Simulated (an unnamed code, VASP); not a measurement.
## Ti6GeN8: VASP beside the unnamed code

INCAR

```
SYSTEM = Ti6GeN8
  PREC = Accurate
  ENCUT = 520
  EDIFF = 1E-6
  ISMEAR = 1
  SIGMA = 0.1
  LREAL = .FALSE.
  LASPH = .TRUE.
  NELM = 120
  ALGO = Normal
  ISIF = 2
  LWAVE = .FALSE.
  LCHARG = .TRUE.
  LELF = .TRUE.
  LVHAR = .TRUE.
  NBANDS = 76
  GGA_COMPAT = .FALSE.
```

KPOINTS

```
Automatic mesh
0
G
  4 4 4
  0 0 0
```

The input POSCAR:

```
Ti6GeN8
1.0
    0.0000000000      4.2465873500      4.2465873500
    4.2465873500      0.0000000000      4.2465873500
    4.2465873500      4.2465873500      0.0000000000
Ti N Ge
6 8 1
Direct
   -0.0061311200      0.0063662400     -0.0000443800
   -0.0060146800      0.5063482700     -0.0000730900
   -0.0062154600      0.5063362100      0.5000683800
    0.4938919700      0.0063749900     -0.0002392700
    0.4938575300      0.0063153000      0.4997442100
    0.4938959600      0.5063421000     -0.0001173900
    0.2499903000      0.2624366800      0.2437387300
    0.2443272900      0.2568162900      0.7494453100
    0.2557625600      0.7445722900      0.2437009900
    0.2556235200      0.7444644000      0.7561247900
    0.7319915000      0.2681109500      0.2437798300
    0.7321008600      0.2682329000      0.7559996900
    0.7434445100      0.7559256200      0.2503277300
    0.7377790300      0.7502493800      0.7559433700
   -0.5060990300      0.5063083000      0.4997666800
```

Input for the unnamed code:

```yaml
crystal:
  lattice:
    - [0.0, 4.24658735, 4.24658735]
    - [4.24658735, 0.0, 4.24658735]
    - [4.24658735, 4.24658735, 0.0]
  atoms:
    - { symbol: Ti, position: [-0.00613112, 0.00636624, -4.438e-05] }
    - { symbol: "N", position: [0.2499903, 0.26243668, 0.24373873] }
    - { symbol: Ge, position: [-0.50609903, 0.5063083, 0.49976668] }
    - { symbol: "N", position: [0.24432729, 0.25681629, 0.74944531] }
    - { symbol: Ti, position: [-0.00601468, 0.50634827, -7.309e-05] }
    - { symbol: "N", position: [0.25576256, 0.74457229, 0.24370099] }
    - { symbol: Ti, position: [-0.00621546, 0.50633621, 0.50006838] }
    - { symbol: "N", position: [0.25562352, 0.7444644, 0.75612479] }
    - { symbol: Ti, position: [0.49389197, 0.00637499, -0.00023927] }
    - { symbol: "N", position: [0.7319915, 0.26811095, 0.24377983] }
    - { symbol: Ti, position: [0.49385753, 0.0063153, 0.49974421] }
    - { symbol: "N", position: [0.73210086, 0.2682329, 0.75599969] }
    - { symbol: Ti, position: [0.49389596, 0.5063421, -0.00011739] }
    - { symbol: "N", position: [0.74344451, 0.75592562, 0.25032773] }
    - { symbol: "N", position: [0.73777903, 0.75024938, 0.75594337] }
basis:
  ecutwfc: 420
  xc_grid: 2
hamiltonian:
  xc: lda
  pseudopotentials: { kind: paw, paw: { folder: soft_1 } }
kpoints:
  mp_grid: { grid: [4, 4, 4] }
scf:
  occupations: { method: methfessel_paxton, width: 0.1 }
  max_iter: 160
output:
  forces: true
  eigenvalues: true
checkpoint:
  write: "../q0.end.lda.run"
  compress: false
  write_wavefunctions: false
  write_every: 100000
```

Alike in both runs: task single point; functional LDA; k mesh 4 × 4 × 4; occupations methfessel-paxton of order 1, width 0.1 eV; no spin polarisation.

|  | VASP | unnamed code |
| --- | --- | --- |
| version | VASP 6.6.1 | unnamed code |
| potentials or method | VASP PAW LDA potentials, release 64 (Ti_sv, N, Ge_d) | plane-wave PAW DFT |
| plane-wave cutoff (eV) | 520 | 420 |
| valence electrons in the cell | 126 | 126 |

```tsv
	VASP	unnamed code	unnamed code less VASP
rms of the force components (eV/Å)	0.092	0.103	+0.0107
```

The unnamed code warns that its potentials were made for another functional, while VASP's fit it. LDA's correlation is that of Perdew and Zunger in VASP and of Perdew and Wang (1992) in the unnamed code.

Run times:

- unnamed code: 6.9 s of wall time on 8 threads of an Arm Neoverse V2, started by `dft run input.yaml --threads 8 --pin off --max-ram 19783MiB --backend cpu --events-out ev --progress --plain --runs-dir out`.

Each time is that of a single run on a shared host, so it is rough. A time includes anything else that the run computed. The unnamed code was a development build.
